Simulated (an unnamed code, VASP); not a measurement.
# Two plane-wave programs on GaRuC6N6

```xyz
14
Lattice="0.0000 5.0510 5.0510 5.0510 0.0000 5.0510 5.0510 5.0510 0.0000" Properties=species:S:1:pos:R:3 pbc="T T T"
Ga    0.0000    0.0000    0.0000
Ru    5.0510    5.0510    5.0510
C     1.8960    5.0510    5.0510
C     5.0510    1.8960    5.0510
C     5.0510    5.0510    1.8960
C     8.2060    5.0510    5.0510
C     5.0510    8.2060    5.0510
C     5.0510    5.0510    8.2060
N     3.0660    5.0510    5.0510
N     5.0510    3.0660    5.0510
N     5.0510    5.0510    3.0660
N     7.0360    5.0510    5.0510
N     5.0510    7.0360    5.0510
N     5.0510    5.0510    7.0360
```

Alike in both runs: task single point; functional PBE; k mesh 4 × 4 × 4; occupations gaussian, width 0.1 eV; collinear spin.

|  | VASP | unnamed code |
| --- | --- | --- |
| version | VASP 6.6.1 | unnamed code |
| potentials or method | VASP PAW PBE potentials, release 64 (Ga_d, Ru_sv, C, N) | scalar-relativistic, plane waves, PAW |
| plane-wave cutoff (eV) | 700 | 420 |
| valence electrons in the cell | 83 | 83 |

```csv
,VASP,unnamed code,unnamed code less VASP
gap on the k mesh at the Fermi level (eV),none,none,-
pressure (GPa),10.1,10.0,-0.10
rms of the force components (eV/Å),1.432,1.579,+0.1475
net moment per atom (μB),0.07,0.07,0.000
size of the moment on the site where the two differ most (μB),0.68,0.53,-0.151
```

Site moments also hang on the region over which each program counts them. Atom by atom the forces differ by 0.200 eV/Å (rms over components). A gap of «none» marks a metal or a gap that the smearing closes.

Noted on VASP's run: the standard files for N, O and F lose accuracy on very short bonds.

How long it took:

- unnamed code: 26 s of wall time on 1 thread of an Arm Neoverse V2, started by `dft run input.yaml --threads 1 --pin off --max-ram 2560MiB --backend cpu --events-out ev --progress --plain --runs-dir out`.

Each time is that of a single run on a host shared with other jobs, which can slow it. A run may also have computed things that aren't shown. The unnamed code was a development build.
